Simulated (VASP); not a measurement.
# Mg3SnO4 (Pm-3m) in VASP: a series of runs, part 2 of 2

VASP 6.6.1. Earlier steps stand in the parts before.

### Step 3. Relaxation of cell and atoms, PBE

This run uses another cell than the first one, of 14.20 Å³/atom.

INCAR reads:

```
SYSTEM = Mg3SnO4
  ALGO = Normal
  EDIFF = 1E-7
  EDIFFG = -0.08
  ENCUT = 600
  GGA = PE
  GGA_COMPAT = .FALSE.
  IBRION = 2
  ISIF = 3
  ISMEAR = 0
  LASPH = .TRUE.
  LCHARG = .FALSE.
  LREAL = .FALSE.
  LWAVE = .FALSE.
  NELM = 120
  NELMIN = 4
  NSW = 36
  PREC = Accurate
  SIGMA = 0.15
```

KPOINTS reads:

```
k-points
0
G
  3 3 3
  0 0 0
```

POSCAR reads:

```
Mg3SnO4
1.0
    4.8427583200      0.0000000000      0.0000000000
    0.0000000000      4.8427583200      0.0000000000
    0.0000000000      0.0000000000      4.8427583200
Mg Sn O
3 1 4
Direct
    0.5000000000      0.0000000000      0.0000000000
    0.0000000000      0.5000000000      0.0000000000
    0.0000000000      0.0000000000      0.5000000000
    0.5000000000      0.5000000000      0.5000000000
    0.0000000000      0.5000000000      0.5000000000
    0.5000000000      0.0000000000      0.5000000000
    0.5000000000      0.5000000000      0.0000000000
    0.0000000000      0.0000000000      0.0000000000
```

Potentials or basis: VASP PAW PBE potentials, release 64 (Mg, Sn_d, O).

Started as:

```
> cat potpaw_PBE.64/Mg/POTCAR potpaw_PBE.64/Sn_d/POTCAR potpaw_PBE.64/O/POTCAR > POTCAR
> mpirun -np 1 vasp_std > vasp.out
```

OUTCAR:

```text
SYSTEM = Mg3SnO4
   EDIFF = 1E-7
   EDIFFG = -0.08
   ENCUT = 600
   GGA = PE
   IBRION = 2
   ISIF = 3
   ISMEAR = 0
   LASPH = .TRUE.
   LREAL = .FALSE.
   NELM = 120
   NELMIN = 4
   NSW = 36
   PREC = Accurate

 ion  position               nearest neighbor table
   1  0.500  0.000  0.000-   6 2.42   7 2.42   8 2.42   6 2.42   7 2.42   8 2.42   3 3.42   4 3.42
                             2 3.42   2 3.42   4 3.42   3 3.42   4 3.42   2 3.42   3 3.42   4 3.42
   2  0.000  0.500  0.000-   5 2.42   7 2.42   8 2.42   5 2.42   8 2.42   7 2.42   3 3.42   4 3.42
                             1 3.42   1 3.42   3 3.42   3 3.42   3 3.42   1 3.42   4 3.42   4 3.42
   3  0.000  0.000  0.500-   5 2.42   6 2.42   8 2.42   8 2.42   5 2.42   6 2.42   1 3.42   2 3.42
                             1 3.42   2 3.42   4 3.42   2 3.42   2 3.42   1 3.42   4 3.42   4 3.42
   4  0.500  0.500  0.500-   5 2.42   6 2.42   7 2.42   7 2.42   6 2.42   5 2.42   1 3.42   2 3.42
                             1 3.42   1 3.42   3 3.42   2 3.42   1 3.42   2 3.42   3 3.42   3 3.42
   5  0.000  0.500  0.500-   2 2.42   3 2.42   4 2.42   2 2.42   3 2.42   4 2.42
   6  0.500  0.000  0.500-   1 2.42   3 2.42   4 2.42   1 2.42   4 2.42   3 2.42
   7  0.500  0.500  0.000-   1 2.42   2 2.42   4 2.42   4 2.42   1 2.42   2 2.42
   8  0.000  0.000  0.000-   1 2.42   2 2.42   3 2.42   3 2.42   2 2.42   1 2.42

  LATTYP: Found a simple cubic cell.
 ALAT       =     4.8427583200

  Lattice vectors:

 A1 = (   4.8427583200,   0.0000000000,   0.0000000000)
 A2 = (   0.0000000000,   4.8427583200,   0.0000000000)
 A3 = (   0.0000000000,   0.0000000000,   4.8427583200)

Analysis of symmetry for initial positions (statically):
=====================================================================
[... 156 lines left out ...]

 number of electron      43.9999981 magnetization

 Free energy of the ion-electron system (eV)
  ---------------------------------------------------
  ext. energy  EPLUGINS =         0.00000000
  ---------------------------------------------------
  free energy    TOTEN  =       -43.09653214 eV

  energy without entropy =      -43.09244725  energy(sigma->0) =      -43.09448969

 E-fermi :   5.0074     XC(G=0):  -9.8607

 val. band max:        4.7790103250   @ k =   0.3333   0.3333   0.3333
 cond. band min:       5.1294001579   @ k =   0.0000   0.0000   0.0000
 fundamental gap:      0.3503898329
 Fermi energy:         5.0074331066

 k-point     1 :       0.0000    0.0000    0.0000
  band No.  band energies     occupation
      1     -16.3534      2.00000
      2     -16.3534      2.00000
      3     -16.2034      2.00000
      4     -16.2034      2.00000
      5     -16.2034      2.00000
      6     -13.7879      2.00000
[... 192 lines left out ...]
--------------------------------------- Ionic step        3  -------------------------------------------

 number of electron      43.9999985 magnetization

 Free energy of the ion-electron system (eV)
  ---------------------------------------------------
  ext. energy  EPLUGINS =         0.00000000
  ---------------------------------------------------
  free energy    TOTEN  =       -44.10207902 eV

  energy without entropy =      -44.10092643  energy(sigma->0) =      -44.10150273

 E-fermi :   7.3461     XC(G=0): -10.6479

 val. band max:        7.0596336231   @ k =   0.3333   0.3333   0.3333
 cond. band min:       7.5494079340   @ k =   0.0000   0.0000   0.0000
 fundamental gap:      0.4897743110
 Fermi energy:         7.3461255059

 k-point     1 :       0.0000    0.0000    0.0000
  band No.  band energies     occupation
      1     -14.8619      2.00000
      2     -14.8619      2.00000
      3     -14.4181      2.00000
      4     -14.4181      2.00000
      5     -14.4181      2.00000
      6     -13.2833      2.00000
[... 144 lines left out ...]
  FREE ENERGIE OF THE ION-ELECTRON SYSTEM (eV)
  ---------------------------------------------------
  free  energy   TOTEN  =       -44.1020790202 eV

  energy  without entropy=      -44.1009264306  energy(sigma->0) =      -44.10150273

 reached required accuracy - stopping structural energy minimisation
```

Run time: 78 s. Hardware: 1 thread of Intel Xeon 8481C, shared host; peak memory 0.25 GiB.

Results:

- Free energy: -44.1021 eV
- Relaxed volume: 11.93 Å³/atom
- Relaxed cell: a = 4.570 Å, b = 4.570 Å, c = 4.570 Å, α = 90.00°, β = 90.00°, γ = 90.00°
- Space group after relaxing (to 0.1 Å): Pm-3m (No. 221)
- Energy gained by relaxing: 125.7 meV/atom
- Ionic steps: 3
- Pressure after relaxing: 0.1 GPa
- Band gap on the k mesh: 0.49 eV (least direct gap 2.38 eV)

Step by step:
```
step  energy change (eV)  largest force (eV/Å)  pressure (GPa)  volume (Å³)
   1              0.0000                0.0000          -15.30       113.57
   2             -0.9712                0.0000            4.05        92.71
   3             -1.0055                0.0000            0.07        95.45
```

Final structure:
```yaml
crystal:
  lattice:
    - [4.57016, 0.00000, 0.00000]
    - [0.00000, 4.57016, 0.00000]
    - [0.00000, 0.00000, 4.57016]
  atoms:
    - { symbol: Mg, position: [0.50000, 0.00000, 0.00000] }
    - { symbol: Mg, position: [0.00000, 0.50000, 0.00000] }
    - { symbol: Mg, position: [0.00000, 0.00000, 0.50000] }
    - { symbol: Sn, position: [0.50000, 0.50000, 0.50000] }
    - { symbol: O, position: [0.00000, 0.50000, 0.50000] }
    - { symbol: O, position: [0.50000, 0.00000, 0.50000] }
    - { symbol: O, position: [0.50000, 0.50000, 0.00000] }
    - { symbol: O, position: [0.00000, 0.00000, 0.00000] }
```

Levels at points of the mesh, in eV from the valence-band top:
| k point | band 19 | band 20 | band 21 | band 22 | band 23 | band 24 | band 25 | band 26 |
| --- | --- | --- | --- | --- | --- | --- | --- | --- |
| (0.00, 0.00, 0.00) | -4.56 | -3.89 | -3.89 | -3.89 | 0.49 | 3.70 | 3.70 | 4.98 |

Caveat: the k points lie up to 0.46 Å⁻¹ apart in the final cell; the volume moved by over 15 % at a fixed basis, so the end points are rough; semilocal functionals underestimate gaps, and a narrow one can read as zero; spin-orbit coupling is left out, which moves the levels of the heavy elements; an odd mesh through Γ misses points on the zone boundary, where band edges can lie.
